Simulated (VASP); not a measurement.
# Ba7Ti8O24 (a cell with a defect) in VASP: a series of runs, part 2 of 3

VASP 6.6.1.

## 3. Single point, PBE+D3(BJ)

Contents of INCAR:

```
PREC = Accurate
ENCUT = 520
EDIFF = 1E-6
ISMEAR = 0
SIGMA = 0.05
LREAL = Auto
LASPH = True
NELM = 120
ALGO = Normal
ISIF = 2
LWAVE = False
LCHARG = False
GGA = PE
IVDW = 12
NBANDS = 180
GGA_COMPAT = False
KPAR = 2
NCORE = 2
```

Contents of KPOINTS:

```
regular mesh
0
Gamma
  2 2 2
```

Contents of POSCAR:

```
Ba7Ti8O24
1.0
    8.0708400000      0.0000000000      0.0000000000
    0.0000000000      8.0708400000      0.0000000000
    0.0000000000      0.0000000000      8.0708400000
Ba Ti O
7 8 24
Direct
    0.0014445832     -0.0010286414     -0.0083764515
    0.3548996139      0.0151085884      0.4890074639
   -0.0151439008      0.5064000773     -0.0009267932
    0.0005329061      0.5128296435      0.5009381923
    0.5066394576      0.0069440108     -0.0029672252
    0.5237672906      0.4988382870      0.0007995450
    0.5087239990      0.5001100257      0.4949557915
    0.2495169028      0.2745056277      0.2267647482
    0.2555794688      0.2801900422      0.7521845310
    0.2592809423      0.7487706360      0.2233558093
    0.2657122431      0.7490289734      0.7510826630
    0.7731160573      0.2432632787      0.2739008579
    0.7689041042      0.2493667326      0.7468826045
    0.7631619509      0.7749639443      0.2532622379
    0.7581801894      0.7733988036      0.7270412993
    0.2390752388      0.2562324368      0.0015662558
    0.0010718835      0.2413669457      0.2572082955
    0.2415378077     -0.0199187445      0.2107348182
    0.2397361365      0.2940286265      0.5179151117
   -0.0029726769      0.2492458034      0.7527824861
    0.2489286121     -0.0212182375      0.7763066794
    0.2490029538      0.7278807410      0.0008071031
   -0.0086276026      0.7456015731      0.2494725456
    0.2395945156      0.4991154576      0.2423773734
    0.2507506034      0.7249181002      0.5188632162
   -0.0148749077      0.7429455918      0.7572799114
    0.2458967096      0.5016517488      0.7749959112
    0.7521091981      0.2427012554     -0.0083950369
    0.4761586155      0.2453457137      0.2531745147
    0.7451012534     -0.0004559625      0.2446304226
    0.7473334870      0.2460566682      0.5005410837
    0.4848886857      0.2508934634      0.7540182930
    0.7442504126     -0.0024166010      0.7507522141
    0.7459061263      0.7500931749      0.0129503249
    0.4905546387      0.7427509404      0.2494574295
    0.7503801339      0.4778573234      0.2528278345
    0.7440799223      0.7452800452      0.4991698510
    0.5003435826      0.7406532653      0.7580597559
    0.7481086231      0.4856137651      0.7455423475
```

Potentials or basis: VASP PAW PBE potentials, release 64 (Ba_sv, Ti_sv, O).

On the command line:

```bash
cat potpaw_PBE.64/Ba_sv/POTCAR potpaw_PBE.64/Ti_sv/POTCAR potpaw_PBE.64/O/POTCAR > POTCAR
mpirun -np 4 vasp_std > vasp.out
```

OUTCAR:

```text
PREC = Accurate
   ENCUT = 520
   EDIFF = 1E-6
   ISMEAR = 0
   LREAL = Auto
   LASPH = True
   NELM = 120
   ISIF = 2
   GGA = PE
   IVDW = 12
 IVDW          = 12

 ion  position               nearest neighbor table
   1  0.001  0.999  0.992-  18 2.63  21 2.65  20 2.79  26 2.80  28 2.81  16 2.83  33 2.84  34 2.88
                            17 2.90  30 2.91  23 2.92  22 2.96  14 3.38  13 3.39  15 3.42  10 3.45
   2  0.355  0.015  0.489-  18 2.44  19 2.45  21 2.49  25 2.50  29 2.83  32 3.05   8 3.10  11 3.10
                             9 3.12  35 3.13  10 3.13  38 3.32   7 4.11   5 4.16   5 4.28   7 4.34
   3  0.985  0.506  0.999-  26 2.73  34 2.76  27 2.78  22 2.78  23 2.80  36 2.80  39 2.80  28 2.84
                            24 2.84  20 2.88  16 2.88  17 2.99   8 3.38  13 3.39  10 3.47   9 3.48
   4  0.001  0.513  0.501-  19 2.62  25 2.65  23 2.77  26 2.78  37 2.79  24 2.84  39 2.85  36 2.86
                            20 2.94  17 2.94  31 2.97  27 2.97  12 3.39  15 3.40   9 3.45  13 3.46
   5  0.507  0.007  0.997-  28 2.75  21 2.75  18 2.76  33 2.76  30 2.78  32 2.78  29 2.83  34 2.84
                            38 2.89  16 2.95  35 2.95  22 3.07  10 3.42  11 3.47  14 3.47  13 3.52
   6  0.524  0.499  0.001-  34 2.71  36 2.74  39 2.74  28 2.77  38 2.77  35 2.82  32 2.84  22 2.89
                            27 2.89  29 2.91  24 3.01  16 3.02   8 3.39   9 3.44  10 3.44  13 3.49
   7  0.509  0.500  0.495-  19 2.74  37 2.74  36 2.77  25 2.77  35 2.79  39 2.80  31 2.81  29 2.85
[... 1650 lines left out ...]
------------------------ aborting loop because EDIFF is reached ----------------------------------------

 Edisp (eV)   -9.33998

 E8    (eV) :    -4.1886

  FORCE on cell =-STRESS in cart. coord.  units (eV):
  Direction    XX          YY          ZZ          XY          YZ          ZX
  --------------------------------------------------------------------------------------
  -------------------------------------------------------------------------------------
  Total       2.21970    17.80698    13.75454     0.97592     0.12671    -0.34904
  in kB       6.76471    54.26810    41.91797     2.97417     0.38617    -1.06373
  external pressure =       34.32 kB  Pullay stress =        0.00 kB

 VOLUME and BASIS-vectors are now :
 -----------------------------------------------------------------------------
  energy-cutoff  :      520.00
  volume of cell :      525.72
      direct lattice vectors                 reciprocal lattice vectors
     8.070840000  0.000000000  0.000000000     0.123902840  0.000000000  0.000000000
     0.000000000  8.070840000  0.000000000     0.000000000  0.123902840  0.000000000
     0.000000000  0.000000000  8.070840000     0.000000000  0.000000000  0.123902840

 POSITION                                       TOTAL-FORCE (eV/Angst)
 -----------------------------------------------------------------------------------
      0.01166      8.06254      8.00324        -0.044536      0.016266      0.031780
      2.86434      0.12194      3.94670         3.220933     -0.190331      0.161857
      7.94862      4.08707      8.06336         0.049298     -0.063777      0.026079
      0.00430      4.13897      4.04299        -0.037790     -0.048396     -0.015886
      4.08901      0.05604      8.04689        -0.125290     -0.040758     -0.006389
      4.22724      4.02604      0.00645        -0.226409      0.001476      0.001921
[... 31 lines left out ...]
      4.03819      5.97769      6.11818        -0.065203      0.120012     -0.110077
      6.03786      3.91931      6.01715        -0.046056      0.079214     -0.020389
 -----------------------------------------------------------------------------------
    total drift:                                0.002893     -0.008660      0.028074

  FREE ENERGIE OF THE ION-ELECTRON SYSTEM (eV)
  ---------------------------------------------------
  free  energy   TOTEN  =      -316.4261382082 eV

  energy  without entropy=     -316.4069974871  energy(sigma->0) =     -316.41656785
```

OSZICAR:

```text
N       E                     dE             d eps       ncg     rms          rms(c)
DAV:   1     0.435134127533E+04    0.43513E+04   -0.15344E+05  2880   0.186E+03
DAV:   2     0.537096176691E+03   -0.38142E+04   -0.36334E+04  2984   0.547E+02
DAV:   3    -0.315407555653E+03   -0.85250E+03   -0.83514E+03  3496   0.234E+02
[... 13 lines left out ...]
DAV:  17    -0.307086107788E+03   -0.11642E-03   -0.26249E-04  3856   0.553E-02    0.244E-02
DAV:  18    -0.307086138649E+03   -0.30860E-04   -0.71442E-05  3780   0.291E-02    0.188E-02
DAV:  19    -0.307086149264E+03   -0.10615E-04   -0.25335E-05  3656   0.176E-02    0.881E-03
DAV:  20    -0.307086155143E+03   -0.58799E-05   -0.94927E-06  2904   0.106E-02    0.559E-03
DAV:  21    -0.307086155859E+03   -0.71570E-06   -0.28589E-06  2132   0.605E-03
   1 F= -.31642614E+03 E0= -.31641657E+03  d E =-.191407E-01
```

Wall time 14 min (4 MPI ranks of Intel Xeon Platinum 8259CL at 2.50GHz (Skylake/Cascade Lake), shared host); peak memory 0.49 GiB.

Results:

| Quantity | Value |
| --- | --- |
| Free energy | -316.4261 eV |
| Pressure | 3.4 GPa |
| Largest force | 3.231 eV/Å |
| Band gap on the k mesh | zero (bands 155 and 156 overlap by 0.25 eV) |
| Dispersion energy per atom | -0.239 eV |

Forces in eV/Å, atoms in the order of the input:
```
Ba  -0.045  0.016  0.032
Ba   3.221 -0.190  0.162
Ba   0.049 -0.064  0.026
Ba  -0.038 -0.048 -0.016
Ba  -0.125 -0.041 -0.006
Ba  -0.226  0.001  0.002
Ba  -0.137  0.037  0.022
Ti  -0.166 -0.146  0.139
Ti  -0.239 -0.157 -0.103
Ti  -0.279  0.128  0.145
Ti  -0.375  0.062 -0.023
Ti  -0.127 -0.016 -0.083
Ti  -0.125 -0.018 -0.020
Ti  -0.101 -0.101  0.017
Ti  -0.082 -0.068  0.057
O   -0.006 -0.019 -0.012
O   -0.102  0.100 -0.100
O   -0.224  0.137  0.265
O   -0.216 -0.346 -0.112
O   -0.019  0.067  0.030
O   -0.175  0.114 -0.030
O   -0.028  0.038 -0.014
O    0.013 -0.018 -0.052
O    0.000 -0.004  0.052
O   -0.163  0.021 -0.099
O    0.077  0.003 -0.002
O   -0.021  0.000 -0.092
O   -0.044 -0.001  0.023
O    0.116  0.023 -0.027
O   -0.060  0.038  0.076
O   -0.074 -0.057  0.050
O    0.019 -0.062 -0.093
O   -0.053  0.042 -0.075
O   -0.037  0.033 -0.061
O   -0.004  0.114  0.065
O   -0.043  0.103  0.020
O   -0.052  0.080 -0.031
O   -0.065  0.120 -0.110
O   -0.046  0.079 -0.020
```

Levels at points of the mesh, in eV from the Fermi level:
```tsv
k point	band 151	band 152	band 153	band 154	band 155	band 156	band 157	band 158	band 159	band 160
(0.00, 0.00, 0.00)	-0.17	-0.02	0.03	0.05	0.06	0.07	2.64	2.71	2.78	2.89
(0.50, 0.00, 0.00)	-0.36	-0.36	-0.32	-0.22	-0.09	0.05	2.63	2.78	3.22	3.25
(0.00, 0.50, 0.00)	-0.35	-0.30	-0.26	-0.12	0.03	0.06	2.74	2.85	3.06	3.20
(0.00, 0.00, 0.50)	-0.31	-0.30	-0.27	-0.10	0.00	0.04	2.86	2.94	3.06	3.14
(0.50, 0.50, 0.00)	-0.37	-0.32	-0.28	-0.25	-0.17	-0.08	3.01	3.16	3.20	3.26
(0.00, 0.50, 0.50)	-0.36	-0.35	-0.30	-0.22	-0.20	-0.18	3.09	3.17	3.21	3.24
(0.50, 0.00, 0.50)	-0.36	-0.35	-0.31	-0.24	-0.20	-0.06	2.98	3.08	3.22	3.26
(0.50, 0.50, 0.50)	-0.38	-0.36	-0.33	-0.28	-0.20	-0.19	3.15	3.25	3.33	3.37
```

Caveat: the k points lie up to 0.39 Å⁻¹ apart; spin-orbit coupling is left out, which moves the levels of the heavy elements; semilocal functionals often make such compounds metallic where correlation or magnetic order opens a gap, which also shifts bond lengths.

## 4. Single point, PBE+D3(BJ)

Contents of INCAR:

```
SYSTEM = Ba7Ti8O24
PREC = Accurate ; ENCUT = 520
EDIFF = 1E-6 ; ISMEAR = 0
SIGMA = 0.05 ; LREAL = Auto
LASPH = .TRUE. ; NELM = 120
ALGO = Normal ; ISIF = 2
LWAVE = .FALSE. ; LCHARG = .TRUE.
GGA = PE ; IVDW = 12
LVHAR = .TRUE. ; NBANDS = 180
GGA_COMPAT = .FALSE. ; KPAR = 2
NCORE = 2
```

Contents of KPOINTS:

```
regular mesh
0
G
  2 2 2
  0 0 0
```

Contents of POSCAR:

```
Ba7Ti8O24
1.0
    8.0708400000      0.0000000000      0.0000000000
    0.0000000000      8.0708400000      0.0000000000
    0.0000000000      0.0000000000      8.0708400000
Ba Ti O
7 8 24
Direct
   -0.0017222495     -0.0015698490     -0.0090451552
    0.2518934832      0.0200997666      0.4838771429
   -0.0184643730      0.5071434944     -0.0010684142
   -0.0023675355      0.5138595239      0.5012968910
    0.5084960178      0.0077450426     -0.0021933281
    0.5268600294      0.4978471881      0.0014226524
    0.5103798365      0.4988576158      0.4945533550
    0.2512605875      0.2774729768      0.2236624688
    0.2598197957      0.2828974431      0.7561418638
    0.2646850885      0.7435538308      0.2213307413
    0.2737902127      0.7461380724      0.7539805026
    0.7733541986      0.2419580861      0.2756856783
    0.7688696592      0.2489567381      0.7469927542
    0.7625874135      0.7761885999      0.2539656343
    0.7573007271      0.7743394740      0.7264966224
    0.2377673204      0.2579177632      0.0001296024
    0.0041965892      0.2371245124      0.2616618592
    0.2453526523     -0.0245616318      0.1967117425
    0.2430942752      0.3084161004      0.5220426870
   -0.0022223213      0.2469493882      0.7511565091
    0.2511705101     -0.0237307393      0.7806289060
    0.2483323917      0.7250729788     -0.0013376551
   -0.0090755113      0.7474426454      0.2512252752
    0.2382267521      0.5008100768      0.2417457167
    0.2528698376      0.7212554084      0.5206603030
   -0.0174253238      0.7441391478      0.7562310738
    0.2442626790      0.5037838688      0.7767661111
    0.7521051093      0.2427608526     -0.0077508661
    0.4725734868      0.2444124775      0.2545338527
    0.7453322083      0.0001260092      0.2436559268
    0.7477960163      0.2464740969      0.5006934842
    0.4842026357      0.2530501162      0.7566773719
    0.7439624624     -0.0017998127      0.7511294983
    0.7452728588      0.7501165926      0.0133417339
    0.4908246230      0.7398241075      0.2470528470
    0.7503513885      0.4755433140      0.2526475559
    0.7436110739      0.7448891317      0.4985607446
    0.5018086098      0.7377715331      0.7604934555
    0.7478414886      0.4850939927      0.7456590640
```

On the command line:

```bash
cat potpaw_PBE.64/Ba_sv/POTCAR potpaw_PBE.64/Ti_sv/POTCAR potpaw_PBE.64/O/POTCAR > POTCAR
mpirun -np 4 vasp_std > vasp.out
```

Wall time 13 min (4 MPI ranks of Intel Xeon Platinum 8259CL at 2.50GHz (Skylake/Cascade Lake), shared host); peak memory 0.5 GiB.

The run converged. Its results:

```
Free energy                : -314.6784 eV
Pressure                   : 5.2 GPa
Largest force              : 0.246 eV/Å
Band gap on the k mesh     : zero (bands 155 and 156 overlap by 0.05 eV)
Dispersion energy per atom : -0.240 eV
```

Forces in eV/Å, atoms in the order of the input:
```
Ba  -0.048  0.017  0.002
Ba   0.014 -0.004  0.014
Ba   0.040 -0.056  0.016
Ba  -0.070 -0.007 -0.001
Ba  -0.010 -0.019 -0.009
Ba  -0.104 -0.030  0.015
Ba   0.004  0.011  0.014
Ti  -0.066 -0.030  0.018
Ti  -0.090 -0.108  0.085
Ti  -0.049  0.000  0.093
Ti  -0.060 -0.029 -0.043
Ti  -0.046 -0.057 -0.097
Ti  -0.039 -0.046 -0.030
Ti  -0.058 -0.065  0.046
Ti  -0.046 -0.073  0.022
O    0.013  0.004 -0.005
O    0.068 -0.008  0.018
O    0.004 -0.063 -0.227
O    0.001  0.246 -0.012
O    0.016 -0.010 -0.048
O    0.013 -0.030  0.177
O    0.011  0.035 -0.053
O    0.073  0.036  0.020
O    0.013  0.033 -0.017
O    0.022 -0.186  0.031
O    0.073  0.031 -0.021
O    0.019  0.126 -0.014
O    0.016  0.005  0.010
O    0.060 -0.029  0.030
O    0.003  0.042  0.056
O    0.008 -0.042  0.089
O    0.113 -0.030 -0.047
O   -0.005  0.096 -0.056
O    0.002  0.038 -0.030
O    0.046  0.044  0.022
O    0.015  0.045  0.016
O   -0.008  0.069 -0.050
O    0.051  0.035 -0.022
O    0.000  0.011 -0.013
```

Stress tensor (GPa, compression positive):
```
 1.22  0.24 -0.06
 0.24  8.05  0.46
-0.06  0.46  6.44
```

Levels at points of the mesh, in eV from the Fermi level:
| k point | band 153 | band 154 | band 155 | band 156 | band 157 | band 158 |
| --- | --- | --- | --- | --- | --- | --- |
| (0.00, 0.00, 0.00) | -0.02 | 0.01 | 0.03 | 0.07 | 2.52 | 2.73 |
| (0.50, 0.00, 0.00) | -0.31 | -0.23 | -0.16 | 0.07 | 2.50 | 2.84 |
| (0.00, 0.50, 0.00) | -0.24 | -0.03 | -0.02 | 0.03 | 2.72 | 2.85 |
| (0.00, 0.00, 0.50) | -0.28 | -0.06 | -0.01 | 0.01 | 2.79 | 2.88 |
| (0.50, 0.50, 0.00) | -0.30 | -0.24 | -0.18 | 0.02 | 2.77 | 3.10 |
| (0.00, 0.50, 0.50) | -0.29 | -0.25 | -0.23 | -0.01 | 3.01 | 3.10 |
| (0.50, 0.00, 0.50) | -0.29 | -0.26 | -0.20 | 0.02 | 2.77 | 3.07 |
| (0.50, 0.50, 0.50) | -0.34 | -0.31 | -0.19 | -0.02 | 3.01 | 3.19 |

Caveat: the k points lie up to 0.39 Å⁻¹ apart; spin-orbit coupling is left out, which moves the levels of the heavy elements; semilocal functionals often make such compounds metallic where correlation or magnetic order opens a gap, which also shifts bond lengths.

(Continued in part 3 of 3.)
